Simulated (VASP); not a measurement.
## K: relaxation of cell and atoms with PBEsol

K:

```
K
1.0
     0.00000    3.29000    3.29000
     3.29000    0.00000    3.29000
     3.29000    3.29000    0.00000
K
1
Direct
  0.00000 0.00000 0.00000
```

This isn't the form of K at room conditions, which is bcc.

```yaml
Program: VASP 6.6.1
Task: relaxation of cell and atoms
Functional: PBEsol
Potentials_or_basis: VASP PAW PBE potentials, release 64 (K_sv)
Cutoff: 500 eV
k_mesh: 6 × 6 × 6
Occupations: fermi-dirac, width 0.1 eV
Spin: no spin polarisation
Dipole_correction: no
Further_INCAR_settings: ALGO = Normal; EDIFF = 1e-07; IBRION = 2; EDIFFG = -0.03; NSW = 60; ISIF = 3
```

- Pressure after relaxing: 0.0 GPa
- Band gap on the k mesh: zero (an odd number of electrons rules out a gap without spin polarisation)

Final structure:
```xyz
1
Lattice="0.0000 3.2900 3.2900 3.2900 0.0000 3.2900 3.2900 3.2900 0.0000" Properties=species:S:1:pos:R:3 pbc="T T T"
K     0.0000    0.0000    0.0000
```

Levels at points of the mesh, in eV from the Fermi level:
```csv
k point,band 1,band 2,band 3,band 4,band 5,band 6,band 7,band 8
"(0.00, 0.00, 0.00)",-31.93,-15.44,-15.44,-15.44,-2.17,4.28,4.28,4.28
"(0.50, 0.00, 0.00)",-31.93,-15.51,-15.45,-15.45,0.36,0.60,4.06,4.06
"(0.50, 0.50, 0.00)",-31.92,-15.51,-15.47,-15.47,0.94,1.45,2.37,5.07
```

Run time: 19 s on 1 thread of Intel Xeon 8259CL, with other jobs on the host, peak memory 0.19 GiB.

Caveat: the PAW data sets were made with another functional, which shifts forces and pressure a little.
